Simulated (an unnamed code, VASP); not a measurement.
## BaTiO3: VASP beside the unnamed code

```xyz
10
Lattice="-3.9998 0.0000 0.0000 0.0000 0.0000 -4.0180 0.0000 -7.9996 0.0000" Properties=species:S:1:pos:R:3 pbc="T T T"
Ba   -0.0058   -4.0605   -0.0926
Ba   -3.9940   -7.9389   -3.9254
Ti   -1.9212   -1.8863   -2.2629
Ti   -2.0786   -6.1133   -1.8998
O    -1.9751   -2.0651   -3.8813
O    -2.0247   -5.9345   -0.0081
O    -2.0303   -4.0593   -2.0063
O    -1.9695   -7.9401   -1.8911
O    -0.0609   -2.1690   -1.9624
O    -3.9389   -5.8306   -1.9350
```

Alike in both runs: functional PBEsol; k mesh 7 × 7 × 4; occupations fermi-dirac, width 0.05 eV; no spin polarisation; Hubbard terms Ti d U = 1.0 eV.

|  | VASP | unnamed code |
| --- | --- | --- |
| version | VASP 6.6.1 | unnamed code |
| potentials or method | VASP PAW PBE potentials, release 64 (Ba_sv, Ti_sv, O) | unnamed-code PAW |
| plane-wave cutoff (eV) | 520 | 420 |
| valence electrons in the cell | 80 | 80 |
| task | single point | band structure |

VASP gave:

```
gap on the k mesh at the Fermi level (eV)                     : 1.41
least direct gap on the mesh (eV)                             : 1.58
pressure (GPa)                                                : 6.7
traceless stress, the component that is largest in VASP (GPa) : 6.88
rms of the force components (eV/Å)                            : 2.050
```

Question: What did the unnamed code give for the same quantities?

Answer: gap on the k mesh at the Fermi level (eV): 1.45; least direct gap on the mesh (eV): 1.61; pressure (GPa): 4.1; traceless stress, the component that is largest in VASP (GPa): 6.36; rms of the force components (eV/Å): 1.934.

VASP's potentials were made for PBE, not for PBEsol. The programs project onto different local orbitals, so the same U acts differently, and such runs can settle in different states. Atom by atom the forces differ by 0.159 eV/Å (rms over components).

Spin-orbit coupling is off throughout. Noted on the unnamed code's run: the k mesh misses the band edges, so the gap on the mesh is wider than the one along the path.

Cost of the runs:

- unnamed code: 74 s of wall time on 4 threads of an Arm Neoverse V2, started by `dft run input.yaml --threads 4 --pin off --max-ram 11264MiB --backend cpu --events-out ev --progress --plain --runs-dir out`.

Each run was timed once on a host shared with other jobs, which can slow it. A run may also have computed things that aren't shown. The unnamed code was a development build. These times show the scale of the cost.
